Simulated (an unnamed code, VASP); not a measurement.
# ZnS in VASP and in the unnamed code

```
Zn S
1.0
     3.95525    0.00000    0.00000
    -1.97762    3.42534    0.00000
     0.00000    0.00000    6.46996
Zn S
2 2
Direct
  0.33333 0.66667 0.00000
  0.66667 0.33333 0.50000
  0.33333 0.66667 0.38500
  0.66667 0.33333 0.88500
```

Alike in both runs: task single point; functional r2SCAN; k mesh 9 × 9 × 6; occupations gaussian, width 0.02 eV; no spin polarisation.

|  | VASP | unnamed code |
| --- | --- | --- |
| version | VASP 6.6.1 | unnamed code |
| potentials or method | VASP PAW PBE potentials, release 64 (Zn, S) | scalar-relativistic, plane waves, PAW |
| plane-wave cutoff (eV) | 520 | 500 |
| valence electrons in the cell | 36 | 36 |

The unnamed code gave:

| Quantity | Value |
| --- | --- |
| gap on the k mesh at the Fermi level (eV) | 2.28 |
| least direct gap on the mesh (eV) | 2.28 |
| pressure (GPa) | -6.8 |
| traceless stress, the component that is largest in VASP (GPa) | -0.36 |
| rms of the force components (eV/Å) | 0.114 |

Task: Which values does VASP return?

Result: gap on the k mesh at the Fermi level (eV): 2.28; least direct gap on the mesh (eV): 2.28; pressure (GPa): -6.7; traceless stress, the component that is largest in VASP (GPa): -0.31; rms of the force components (eV/Å): 0.113.

VASP's potentials were made for PBE, not for r2SCAN. Atom by atom the forces differ by 0.001 eV/Å (rms over components).

Cost of the runs:

- unnamed code: 27 s of wall time on 1 thread (processor not recorded), started by `dft run input.yaml --threads 1 --pin off --max-ram 1331MiB --backend cpu --events-out ev --progress --plain --runs-dir out`.

Each time is that of a single run on a host shared with other jobs, which can slow it. A time includes anything else that the run computed. The unnamed code was a development build. These times show the scale of the cost.
